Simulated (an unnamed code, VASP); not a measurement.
# Al4Si: VASP beside the unnamed code

Contents of INCAR:

```
ALGO     = Normal         # electronic algorithm
DIPOL    = 0.5 0.5 0.500
EDIFF    = 1E-7           # SCF threshold, eV
ENCUT    = 520            # plane-wave cutoff, eV
GGA      = PS             # functional
IDIPOL   = 3            
ISIF     = 2              # what is computed and relaxed
ISMEAR   = -1             # smearing method
LASPH    = True           # aspherical terms in the spheres
LCHARG   = False          # write CHGCAR
LDIPOL   = True         
LREAL    = False          # projectors in reciprocal space
LWAVE    = False          # write WAVECAR
NBANDS   = 16             # bands
NELM     = 60             # most SCF steps
PREC     = Accurate       # precision mode
SIGMA    = 0.08           # smearing width, eV
```

KPOINTS

```
k-points
0
Gamma
  14 14 1
```

Contents of POSCAR:

```
Al4Si
1.0
    2.8394494519      0.0000000000      0.0000000000
    0.0000000000      2.8394494519      0.0000000000
    0.0000000000      0.0000000000     24.0312000000
Al Si
4 1
Direct
    0.0000000000      0.0000000000      0.3302306759
    0.5000000000      0.5000000000      0.4149406378
    0.5000000000      0.5000000000      0.5850593614
    0.0000000000      0.0000000000      0.6697693273
    0.0000000000      0.0000000000      0.4999999975
```

Input for the unnamed code:

```yaml
crystal:
  lattice:
    - [2.8394494519, 0.0, 0.0]
    - [0.0, 2.8394494519, 0.0]
    - [0.0, 0.0, 24.0312]
  atoms:
    - { symbol: Al, position: [0.0, 0.0, 0.3302306759] }
    - { symbol: Al, position: [0.5, 0.5, 0.4149406378] }
    - { symbol: Si, position: [0.0, 0.0, 0.4999999975] }
    - { symbol: Al, position: [0.5, 0.5, 0.5850593614] }
    - { symbol: Al, position: [0.0, 0.0, 0.6697693273] }
kpoints:
  mp_grid: { grid: [14, 14, 1] }
scf:
  occupations: { method: fermi_dirac, width: 0.08 }
hamiltonian:
  xc: pbesol
  pseudopotentials: { kind: all_electron, lapw: { basis_error: 0.001 } }
output:
  forces: true
  stress: true
  eigenvalues: true
efield:
  axis: 3
  amplitude: 0
  dipole_correction: true
```

Alike in both runs: task single point; functional PBEsol; k mesh 14 × 14 × 1; occupations fermi-dirac, width 0.08 eV; no spin polarisation.

|  | VASP | unnamed code |
| --- | --- | --- |
| version | VASP 6.6.1 | unnamed code |
| potentials or method | VASP PAW PBE potentials, release 64 (Al, Si), cutoff 520 eV | all-electron LAPW, scalar-relativistic |

|  | VASP | unnamed code | unnamed code less VASP |
| --- | --- | --- | --- |
| rms of the force components (eV/Å) | 0.106 | 0.106 | 0.0000 |

VASP's potentials were made for PBE, not for PBEsol. The unnamed code ran all-electron here, and VASP with PAW potentials.

How long it took:

|  | VASP | unnamed code |
| --- | --- | --- |
| wall time | not given | 17 s |
| run on | 1 core | 2 threads |
| processor | Intel Xeon 8259CL | Arm Neoverse V2 |
| launch command | `mpirun -np 1 vasp_std > vasp.out` | `dft run input.yaml --threads 2 --pin off --max-ram 4096MiB --backend cpu --events-out ev --progress --plain --runs-dir out` |

Each time is that of a single run on a host shared with other jobs, which can slow it. A time includes anything else that the run computed. The unnamed code was a development build.
